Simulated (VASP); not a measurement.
# SrIr2 (Fd-3m) in VASP: further runs, part 2 of 2

VASP 6.6.1. The steps go on from the part before.

### 5 Single point, LDA

This run uses another cell than the first one, of 17.12 Å³/atom.

Contents of INCAR:

```
PREC = Accurate
ENCUT = 500
EDIFF = 1E-6
ISMEAR = -1
SIGMA = 0.01
LREAL = F
LASPH = T
NELM = 120
ALGO = Normal
ISIF = 2
LWAVE = F
LCHARG = T
GGA = CA
LELF = T
LVHAR = T
NBANDS = 37
GGA_COMPAT = F
```

Contents of KPOINTS:

```
Automatic mesh
0
Gamma
  6 6 6
```

Contents of POSCAR:

```
SrIr2
1.0
    0.0000000000      3.7171341307      3.7171341307
    3.7171341307      0.0000000000      3.7171341307
    3.7171341307      3.7171341307      0.0000000000
Sr Ir
2 4
Direct
    0.0000000000      0.0000000000      0.0000000000
    0.2500000000      0.2500000000      0.2500000000
    0.6250000000      0.6250000000      0.6250000000
    0.1250000000      0.6250000000      0.6250000000
    0.6250000000      0.6250000000      0.1250000000
    0.6250000000      0.1250000000      0.6250000000
```

Potentials or basis: VASP PAW LDA potentials, release 64 (Sr_sv, Ir).

Run with:

```
> cat potpaw_LDA.64/Sr_sv/POTCAR potpaw_LDA.64/Ir/POTCAR > POTCAR
> mpirun -np 1 vasp_std > vasp.out
```

OUTCAR:

```text
PREC = Accurate
   ENCUT = 500
   EDIFF = 1E-6
   ISMEAR = -1
   LREAL = F
   LASPH = T
   NELM = 120
   ISIF = 2
   GGA = CA

 ion  position               nearest neighbor table
   1  0.000  0.000  0.000-   3 3.08   5 3.08   6 3.08   3 3.08   4 3.08   5 3.08   3 3.08   4 3.08
                             6 3.08   4 3.08   5 3.08   6 3.08   2 3.22   2 3.22   2 3.22   2 3.22
   2  0.250  0.250  0.250-   4 3.08   5 3.08   6 3.08   3 3.08   4 3.08   6 3.08   3 3.08   4 3.08
                             5 3.08   3 3.08   5 3.08   6 3.08   1 3.22   1 3.22   1 3.22   1 3.22
   3  0.625  0.625  0.625-   4 2.63   5 2.63   6 2.63   5 2.63   6 2.63   4 2.63   1 3.08   2 3.08
                             1 3.08   2 3.08   1 3.08   2 3.08
   4  0.125  0.625  0.625-   3 2.63   5 2.63   6 2.63   3 2.63   5 2.63   6 2.63   2 3.08   1 3.08
                             1 3.08   2 3.08   2 3.08   1 3.08
   5  0.625  0.625  0.125-   3 2.63   3 2.63   4 2.63   6 2.63   6 2.63   4 2.63   1 3.08   2 3.08
                             1 3.08   2 3.08   1 3.08   2 3.08
   6  0.625  0.125  0.625-   3 2.63   5 2.63   3 2.63   4 2.63   5 2.63   4 2.63   2 3.08   1 3.08
                             2 3.08   2 3.08   1 3.08   1 3.08

  LATTYP: Found a face centered cubic cell.
 ALAT       =     7.4342682614

  Lattice vectors:

 A1 = (   0.0000000000,   3.7171341307,   3.7171341307)
 A2 = (   3.7171341307,   0.0000000000,   3.7171341307)
 A3 = (   3.7171341307,   3.7171341307,   0.0000000000)

Analysis of symmetry for initial positions (statically):
=====================================================================
 Subroutine PRICEL returns:
 Original cell was already a primitive cell.

 Routine SETGRP: Setting up the symmetry group for a
 face centered cubic supercell.

 Subroutine GETGRP returns: Found 48 space group operations
 (whereof 24 operations were pure point group operations)
 out of a pool of 48 trial point group operations.

The static configuration has the point symmetry T_d .
 The point group associated with its full space group is O_h .

[... 135 lines left out ...]
  Thomas-Fermi vector in A             =   2.465927
   LORBIT       =      0    0 simple, 1 ext, 2 COOP (PROOUT), +10 PAW based schemes
   GGA     = CA    functional components
   LHFCALC =     F    Hartree Fock is set to
   AEXX    =    0.0000 exact exchange contribution
   IVDW    =     0    specifies the selected vdW correction
   LEPSILON=     F    determine dielectric tensor
   LRPA    =     F    only Hartree local field effects (RPA)
 non-spin polarized calculation
  energy-cutoff  :      500.00
  volume of cell :      102.72
 maximum number of plane-waves:      2637
 NGX is ok and might be reduce to    40

 number of electron      55.9999996 magnetization

 Free energy of the ion-electron system (eV)
  ---------------------------------------------------
  ext. energy  EPLUGINS =         0.00000000
  ---------------------------------------------------
  free energy    TOTEN  =       -46.55333643 eV

  energy without entropy =      -46.55131603  energy(sigma->0) =      -46.55232623

 E-fermi :   7.0157     XC(G=0): -12.6622

 val. band max:        6.9971538882   @ k =   0.3333   0.1667   0.0000
 cond. band min:       7.0616134921   @ k =   0.5000   0.3333   0.1667
 fundamental gap:      0.0644596039
 Fermi energy:         7.0156506077

 k-point     1 :       0.0000    0.0000    0.0000
  band No.  band energies     occupation
      1     -26.7367      2.00000
      2     -26.4131      2.00000
      3      -9.3995      2.00000
      4      -9.3995      2.00000
      5      -9.3995      2.00000
      6      -8.6552      2.00000
[... 629 lines left out ...]
     36      11.6802      0.00000
     37      12.8802      0.00000

------------------------ aborting loop because EDIFF is reached ----------------------------------------

  FORCE on cell =-STRESS in cart. coord.  units (eV):
  Direction    XX          YY          ZZ          XY          YZ          ZX
  --------------------------------------------------------------------------------------
  -------------------------------------------------------------------------------------
  Total        8.7147097      8.7147097      8.7147097     -0.0000000      0.0000000      0.0000000
  in kB      135.9279639    135.9279639    135.9279639     -0.0000000      0.0000000      0.0000000
  external PRESSURE =     135.9279639 kB  Pullay stress =       0.0000000 kB

 VOLUME and BASIS-vectors are now :
 -----------------------------------------------------------------------------
  energy-cutoff  :      500.00
  volume of cell :      102.72
      direct lattice vectors                 reciprocal lattice vectors
     0.000000000  3.717134131  3.717134131    -0.134512230  0.134512230  0.134512230
     3.717134131  0.000000000  3.717134131     0.134512230 -0.134512230  0.134512230
     3.717134131  3.717134131  0.000000000     0.134512230  0.134512230 -0.134512230

 POSITION                                       TOTAL-FORCE (eV/Angst)
 -----------------------------------------------------------------------------------
      0.00000      0.00000      0.00000        -0.000000     -0.000000     -0.000000
      1.85857      1.85857      1.85857         0.000000      0.000000      0.000000
      4.64642      4.64642      4.64642         0.000000      0.000000     -0.000000
      4.64642      2.78785      2.78785         0.000000      0.000000     -0.000000
      2.78785      2.78785      4.64642         0.000000      0.000000     -0.000000
      2.78785      4.64642      2.78785         0.000000      0.000000     -0.000000
 -----------------------------------------------------------------------------------
    total drift:                                0.000000      0.000000      0.000000

  FREE ENERGIE OF THE ION-ELECTRON SYSTEM (eV)
  ---------------------------------------------------
  free  energy   TOTEN  =       -46.5533364294 eV

  energy  without entropy=      -46.5513160290  energy(sigma->0) =      -46.55232623
```

OSZICAR:

```text
N       E                     dE             d eps       ncg     rms          rms(c)
DAV:   1     0.577227434513E+03    0.57723E+03   -0.24983E+04  1184   0.147E+03
DAV:   2    -0.802290414988E+00   -0.57803E+03   -0.55718E+03  1184   0.454E+02
DAV:   3    -0.474049494059E+02   -0.46603E+02   -0.44134E+02  1753   0.119E+02
DAV:   4    -0.504531767953E+02   -0.30482E+01   -0.30264E+01  1923   0.268E+01
DAV:   5    -0.505133854006E+02   -0.60209E-01   -0.60180E-01  1686   0.302E+00    0.702E+01
DAV:   6    -0.470436860674E+02    0.34697E+01   -0.19402E+01  1777   0.287E+01    0.172E+01
DAV:   7    -0.466536942918E+02    0.38999E+00   -0.17406E+00  1718   0.924E+00    0.148E+01
DAV:   8    -0.465615799583E+02    0.92114E-01   -0.24271E-01  1713   0.259E+00    0.223E+00
DAV:   9    -0.465536101559E+02    0.79698E-02   -0.35103E-02  1683   0.131E+00    0.629E-01
DAV:  10    -0.465533365639E+02    0.27359E-03   -0.40812E-03  1671   0.362E-01    0.219E-01
DAV:  11    -0.465533371335E+02   -0.56960E-06   -0.30991E-04  1742   0.111E-01    0.787E-02
DAV:  12    -0.465533368773E+02    0.25615E-06   -0.13117E-05  1611   0.214E-02    0.230E-02
DAV:  13    -0.465533364294E+02    0.44788E-06   -0.91858E-07   730   0.772E-03
   1 F= -.46553336E+02 E0= -.46552326E+02  d E =-.202040E-02
```

It took 78 s on 1 thread of Intel Xeon 8481C, shared host; peak memory 0.22 GiB.

What came out:

| Property | Result |
| --- | --- |
| Free energy | -46.5533 eV |
| Pressure | 13.6 GPa |
| Band gap on the k mesh | zero (bands 28 and 29 overlap by 0.96 eV) |

Caveat: the cell stands under pressure; spin-orbit coupling is left out, which moves the levels of the heavy elements.

### 6 Single point, LDA

This run uses another cell than the first one, of 20.92 Å³/atom.

Contents of INCAR:

```
ALGO = Normal
EDIFF = 1E-6
ENCUT = 500
GGA = CA
GGA_COMPAT = False
ISIF = 2
ISMEAR = -1
LASPH = True
LCHARG = False
LREAL = False
LWAVE = False
NBANDS = 37
NELM = 120
PREC = Accurate
SIGMA = 0.01
```

Contents of KPOINTS:

```
k-points
0
Gamma
  6 6 6
```

Changes to POSCAR since step 5:

```diff
@@ -2,5 +2,5 @@
 1.0
-    0.0000000000      3.7171341307      3.7171341307
-    3.7171341307      0.0000000000      3.7171341307
-    3.7171341307      3.7171341307      0.0000000000
+    0.0000000000      3.9742784445      3.9742784445
+    3.9742784445      0.0000000000      3.9742784445
+    3.9742784445      3.9742784445      0.0000000000
 Sr Ir
```

Potentials or basis: VASP PAW LDA potentials, release 64 (Sr_sv, Ir).

Run with:

```
> cat potpaw_LDA.64/Sr_sv/POTCAR potpaw_LDA.64/Ir/POTCAR > POTCAR
> mpirun -np 1 vasp_std > vasp.out
```

OUTCAR:

```text
EDIFF = 1E-6
   ENCUT = 500
   GGA = CA
   ISIF = 2
   ISMEAR = -1
   LASPH = True
   LREAL = False
   NELM = 120
   PREC = Accurate

 ion  position               nearest neighbor table
   1  0.000  0.000  0.000-   6 3.30   4 3.30   3 3.30   3 3.30   5 3.30   5 3.30   3 3.30   4 3.30
                             6 3.30   4 3.30   5 3.30   6 3.30   2 3.44   2 3.44   2 3.44   2 3.44
   2  0.250  0.250  0.250-   3 3.30   4 3.30   6 3.30   4 3.30   4 3.30   6 3.30   3 3.30   5 3.30
                             5 3.30   3 3.30   5 3.30   6 3.30   1 3.44   1 3.44   1 3.44   1 3.44
   3  0.625  0.625  0.625-   4 2.81   5 2.81   6 2.81   5 2.81   6 2.81   4 2.81   1 3.30   2 3.30
                             1 3.30   2 3.30   1 3.30   2 3.30
[... 845 lines left out ...]
  in kB     -174.1447950   -174.1447950   -174.1447950     -0.0000000     -0.0000000     -0.0000000
  external PRESSURE =    -174.1447950 kB  Pullay stress =       0.0000000 kB

 VOLUME and BASIS-vectors are now :
 -----------------------------------------------------------------------------
  energy-cutoff  :      500.00
  volume of cell :      125.55
      direct lattice vectors                 reciprocal lattice vectors
     0.000000000  3.974278444  3.974278444    -0.125809001  0.125809001  0.125809001
     3.974278444  0.000000000  3.974278444     0.125809001 -0.125809001  0.125809001
     3.974278444  3.974278444  0.000000000     0.125809001  0.125809001 -0.125809001

 POSITION                                       TOTAL-FORCE (eV/Angst)
 -----------------------------------------------------------------------------------
      0.00000      0.00000      0.00000        -0.000000     -0.000000     -0.000000
      1.98714      1.98714      1.98714         0.000000      0.000000      0.000000
      4.96785      4.96785      4.96785         0.000000      0.000000      0.000000
      4.96785      2.98071      2.98071         0.000000      0.000000      0.000000
      2.98071      2.98071      4.96785         0.000000      0.000000      0.000000
      2.98071      4.96785      2.98071         0.000000      0.000000      0.000000
 -----------------------------------------------------------------------------------
    total drift:                                0.000000      0.000000      0.000000

  FREE ENERGIE OF THE ION-ELECTRON SYSTEM (eV)
  ---------------------------------------------------
  free  energy   TOTEN  =       -45.8505207111 eV

  energy  without entropy=      -45.8477554041  energy(sigma->0) =      -45.84913806
```

OSZICAR:

```text
N       E                     dE             d eps       ncg     rms          rms(c)
DAV:   1     0.534371491187E+03    0.53437E+03   -0.24479E+04  1184   0.142E+03
DAV:   2    -0.184881796812E+00   -0.53456E+03   -0.51358E+03  1184   0.434E+02
DAV:   3    -0.456801019961E+02   -0.45495E+02   -0.42880E+02  1680   0.112E+02
DAV:   4    -0.493536527904E+02   -0.36736E+01   -0.36438E+01  1982   0.284E+01
DAV:   5    -0.494362883149E+02   -0.82636E-01   -0.82550E-01  1667   0.349E+00    0.487E+01
DAV:   6    -0.463638043293E+02    0.30725E+01   -0.20885E+01  1816   0.284E+01    0.101E+01
DAV:   7    -0.459410394123E+02    0.42276E+00   -0.21472E+00  1739   0.949E+00    0.101E+01
DAV:   8    -0.458590523916E+02    0.81987E-01   -0.22549E-01  1645   0.240E+00    0.275E+00
DAV:   9    -0.458507299063E+02    0.83225E-02   -0.46894E-02  1801   0.145E+00    0.482E-01
DAV:  10    -0.458504991766E+02    0.23073E-03   -0.26532E-03  1624   0.285E-01    0.153E-01
DAV:  11    -0.458505311784E+02   -0.32002E-04   -0.12667E-04  1505   0.673E-02    0.783E-02
DAV:  12    -0.458505207125E+02    0.10466E-04   -0.40650E-05  1761   0.408E-02    0.175E-02
DAV:  13    -0.458505207111E+02    0.13315E-08   -0.90436E-07   764   0.632E-03
   1 F= -.45850521E+02 E0= -.45849138E+02  d E =-.276531E-02
```

stdout:

```text
POSCAR found type information on POSCAR SrIr
 POSCAR found :  2 types and       6 ions
 scaLAPACK will be used
 LDA part: xc-table for (Slater(with rela. corr.)+CA(PZ))
 , standard interpolation
 POSCAR, INCAR and KPOINTS ok, starting setup
 FFT: planning ... GRIDC
 FFT: planning ... GRID_SOFT
 FFT: planning ... GRID
 WAVECAR not read
 entering main loop
```

It took 48 s on 1 thread of Intel Xeon 8481C, shared host; peak memory 0.24 GiB.

What came out:

* Free energy: -45.8505 eV
* Pressure: -17.4 GPa
* Band gap on the k mesh: zero (bands 28 and 29 overlap by 1.22 eV)

Caveat: the cell stands under tension; spin-orbit coupling is left out, which moves the levels of the heavy elements.

### 7 The runs side by side

| cell | gap on the mesh (eV) | pressure (GPa) |
| --- | --- | --- |
| a = 5.399 Å, angles 60.0°, 6 atoms | none | -2.6 |
| a = 5.445 Å, angles 60.0°, 6 atoms | none | -6.5 |
| a = 5.578 Å, angles 60.0°, 6 atoms | none | -15.3 |
| a = 5.257 Å, angles 60.0°, 6 atoms | none | 13.6 |
| a = 5.620 Å, angles 60.0°, 6 atoms | none | -17.4 |

Alike in all rows: task single point; level LDA; potentials or basis VASP PAW LDA potentials, release 64 (Sr_sv, Ir); no spin polarisation; k mesh 6 × 6 × 6; cutoff (eV) 500; smearing fermi-dirac 0.01 eV.

Caveats: spin-orbit coupling is left out, which moves the levels of the heavy elements; the cell stands under tension (at least some runs); the cell stands under pressure (at least some runs).

Total energies depend on the potentials used, so only differences within one code and one set of settings carry meaning.

The gap in the log of VASP goes by the Fermi energy; the results here count the filled bands.